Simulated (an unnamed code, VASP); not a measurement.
Al4CoNi3 in VASP and in the unnamed code

```xyz
8
Lattice="4.0831 0.0000 0.0000 0.0000 4.0831 0.0000 0.0000 0.0000 5.7671" Properties=species:S:1:pos:R:3 pbc="T T T"
Al    0.0000    2.0416    4.3176
Al    0.0000    2.0416    1.4495
Al    2.0416    0.0000    4.3176
Al    2.0416    0.0000    1.4495
Co    2.0416    2.0416    2.8835
Ni    0.0000    0.0000    0.0000
Ni    0.0000    0.0000    2.8835
Ni    2.0416    2.0416    0.0000
```

Alike in both runs: functional PBE; k mesh 10 × 10 × 8; occupations gaussian, width 0.1 eV; collinear spin.

The unnamed code relaxed the structure, and its values are those at the end. VASP's run is a single point on that final structure, the one shown.

|  | VASP | unnamed code |
| --- | --- | --- |
| version | VASP 6.6.1 | unnamed code |
| potentials or method | VASP PAW PBE potentials, release 64 (Al, Co, Ni) | scalar-relativistic, plane waves, PAW |
| plane-wave cutoff (eV) | 520 | 420 |
| valence electrons in the cell | 51 | 83 |

|  | VASP | unnamed code | unnamed code less VASP |
| --- | --- | --- | --- |
| gap on the k mesh at the Fermi level (eV) | none | none | - |
| pressure (GPa) | 0.0 | 0.0 | +0.01 |
| rms of the force components (eV/Å) | 0.003 | 0.001 | -0.0025 |
| net moment per atom (μB) | 0.10 | 0.10 | +0.007 |
| size of the moment on the site where the two differ most (μB) | 0.56 | 0.60 | +0.037 |

Site moments also hang on the region over which each program counts them. A gap of «none» marks a metal or a gap that the smearing closes. VASP's potentials hold 51 valence electrons a cell and the unnamed code's 83, so a difference there can come from the potentials and not from the codes.

Time and hardware:

|  | VASP | unnamed code |
| --- | --- | --- |
| wall time | not given | 243 s |
| run on | 4 cores (one MPI rank each) | 1 thread |
| processor | virtual AMD Turin | Intel Xeon 6975P-C (Granite Rapids) |
| launch command | `mpirun -np 4 vasp_std > vasp.out` | `dft run input.yaml --threads 1 --pin off --max-ram 2560MiB --backend cpu --events-out ev --progress --plain --runs-dir out` |

Each run was timed once on a shared host, so it is rough. The unnamed code's time covers its whole relaxation, of 4 steps. The unnamed code was a development build. These times show the scale of the cost.
